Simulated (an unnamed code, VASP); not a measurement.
## Two plane-wave programs on MgO

File INCAR:

```
ALGO = Normal ; EDIFF = 1E-6
EDIFFG = -0.05 ; ENCUT = 600
GGA = PE ; IBRION = 2
ISIF = 3 ; ISMEAR = 0
LASPH = True ; LCHARG = False
LREAL = False ; LWAVE = False
NELM = 60 ; NSW = 80
PREC = Accurate ; SIGMA = 0.1
```

File KPOINTS:

```
k-points
0
Gamma
  8 8 8
```

The input POSCAR:

```
MgO
1.0
    0.0000000000      2.2762548358      2.2762548358
    2.2762548358      0.0000000000      2.2762548358
    2.2762548358      2.2762548358      0.0000000000
Mg O
1 1
Direct
    0.0000000000      0.0000000000      0.0000000000
    0.5000000000      0.5000000000      0.5000000000
```

Input for the unnamed code:

```yaml
crystal:
  lattice:
    - [0.0, 2.2762548358, 2.2762548358]
    - [2.2762548358, 0.0, 2.2762548358]
    - [2.2762548358, 2.2762548358, 0.0]
  atoms:
    - { symbol: Mg, position: [0.0, 0.0, 0.0] }
    - { symbol: O, position: [0.5, 0.5, 0.5] }
basis:
  ecutwfc: 420
kpoints:
  mp_grid: { grid: [8, 8, 8] }
hamiltonian:
  xc: pbe
scf:
  occupations: { method: gaussian, width: 0.1 }
output:
  forces: true
  stress: true
  eigenvalues: true
relax:
  adjacent_minimum: "off"
  f_tol: 0.05
  max_steps: 60
  cell: { stress_tol: 0.5 }
```

Alike in both runs: task relaxation of cell and atoms; functional PBE; k mesh 8 × 8 × 8; occupations gaussian, width 0.1 eV; no spin polarisation.

|  | VASP | unnamed code |
| --- | --- | --- |
| version | VASP 6.6.1 | unnamed code |
| potentials or method | VASP PAW PBE potentials, release 64 (Mg, O), cutoff 600 eV | scalar-relativistic, plane waves, PAW |
| valence electrons in the cell | 8 | 16 |

|  | VASP | unnamed code | unnamed code less VASP |
| --- | --- | --- | --- |
| gap on the k mesh at the Fermi level, each at its own relaxed structure (eV) | 4.51 | 4.46 | -0.056 |
| relaxed volume (Å³/atom) | 9.55 | 9.62 | +0.071 |
| relaxed cell length with the largest relative difference (Å) | 3.001 | 3.008 | +0.0075 |

VASP's potentials hold 8 valence electrons a cell and the unnamed code's 16, so a difference there can come from the potentials and not from the codes.

Noted on VASP's run: the volume moved by over 15 %.

How long it took:

- unnamed code: 3 s of wall time on 1 thread of an Intel Xeon 6975P-C (Granite Rapids), started by `dft run input.yaml --threads 1 --pin off --max-ram 2560MiB --backend cpu --events-out ev --progress --plain --runs-dir out`.

Each run was timed once on a shared host, so it is rough. The unnamed code's time covers its whole relaxation, of 7 steps. The unnamed code was a development build. These times show the scale of the cost.
